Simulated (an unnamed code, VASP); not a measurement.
**One calculation of Sb, two programs**

```
Sb
1.0
     4.25244    0.00000    0.00000
    -2.12622    3.68272    0.00000
     0.00000    0.00000    9.70577
Sb
4
Direct
  0.00000 0.00000 0.78921
  0.00000 0.00000 0.21079
  0.33333 0.66667 0.62699
  0.66667 0.33333 0.37301
```

Alike in both runs: task relaxation of cell and atoms; functional PBE; k mesh 12 × 12 × 6; occupations fermi-dirac, width 0.15 eV; no spin polarisation.

|  | VASP | unnamed code |
| --- | --- | --- |
| version | VASP 6.6.1 | unnamed code |
| potentials or method | VASP PAW PBE potentials, release 64 (Sb) | scalar-relativistic, plane waves, PAW |
| plane-wave cutoff (eV) | 500 | 420 |
| valence electrons in the cell | 20 | 60 |

The unnamed code gave:

```
gap on the k mesh at the Fermi level, each at its own relaxed structure (eV)  : none
relaxed volume (Å³/atom)                                                      : 37.89
relaxed length of the cell vector where the two differ most in proportion (Å) : 9.693
```

Problem. Estimate VASP's values.

Solution. gap on the k mesh at the Fermi level, each at its own relaxed structure (eV): none; relaxed volume (Å³/atom): 37.68; relaxed length of the cell vector where the two differ most in proportion (Å): 9.638.

A gap of «none» marks a metal or a gap that the smearing closes. VASP's potentials hold 20 valence electrons a cell and the unnamed code's 60, so a difference there can come from the potentials and not from the codes.

Neither program's run includes spin-orbit coupling.

Run times:

- unnamed code: 90 s of wall time on 1 thread of an Intel Xeon 6975P-C (Granite Rapids), started by `dft run input.yaml --threads 1 --pin off --max-ram 3072MiB --backend cpu --events-out ev --progress --plain --runs-dir out`.

Each run was timed once on a shared host, so it is rough. The unnamed code's time covers its whole relaxation, of 5 steps. The unnamed code was a development build.
